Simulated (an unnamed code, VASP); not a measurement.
**Ge6MoW2 in VASP and in the unnamed code**

```
CELL_PARAMETERS angstrom
0.00001 -3.34032 0.00013
3.34036 0.00000 0.00002
-1.67003 1.66980 12.43757
ATOMIC_POSITIONS crystal
Ge 0.77932 0.77924 0.55860
Ge 0.44623 0.44628 0.89241
Ge 0.11231 0.11234 0.22467
Ge 0.88774 0.88764 0.77534
Ge 0.55371 0.55384 0.10758
Ge 0.22069 0.22067 0.44139
Mo 0.99999 0.00000 0.99999
W 0.66686 0.66676 0.33360
W 0.33315 0.33325 0.66641
```

Change from the starting cell: cell x1, atoms moved at random (sigma 0.05 Å) and cell strained at random (1.5 %), then relaxed without symmetry.

Alike in both runs: functional PBE; k mesh 6 × 6 × 6; occupations gaussian, width 0.2 eV; no spin polarisation.

The unnamed code relaxed the structure, and its values are those at the end. VASP's run is a single point on that final structure, the one shown.

|  | VASP | unnamed code |
| --- | --- | --- |
| version | VASP 6.6.1 | unnamed code |
| potentials or method | VASP PAW PBE potentials, release 64 (Ge_d, Mo_sv, W_sv) | scalar-relativistic, plane waves, PAW |
| plane-wave cutoff (eV) | 520 | 420 |
| valence electrons in the cell | 126 | 126 |

|  | VASP | unnamed code | unnamed code less VASP |
| --- | --- | --- | --- |
| gap on the k mesh at the Fermi level (eV) | none | none | - |
| pressure (GPa) | 0.3 | 0.0 | -0.24 |
| rms of the force components (eV/Å) | 0.007 | 0.005 | -0.0016 |

A gap of «none» marks a metal or a gap that the smearing closes.

Neither program's run includes spin-orbit coupling.

Time and hardware:

|  | VASP | unnamed code |
| --- | --- | --- |
| wall time | not given | 185 s |
| run on | 4 cores (one MPI rank each) | 4 threads |
| processor | Intel Xeon Platinum 8559C (Emerald Rapids) | Arm Neoverse V2 |
| launch command | `mpirun -np 4 vasp_std > vasp.out` | `dft run input.yaml --threads 4 --pin off --max-ram 8192MiB --backend cpu --events-out ev --progress --plain --runs-dir out` |

Each time is that of a single run on a host shared with other jobs, which can slow it. The unnamed code's time covers its whole relaxation, of 5 steps. The unnamed code was a development build. These times show the scale of the cost.
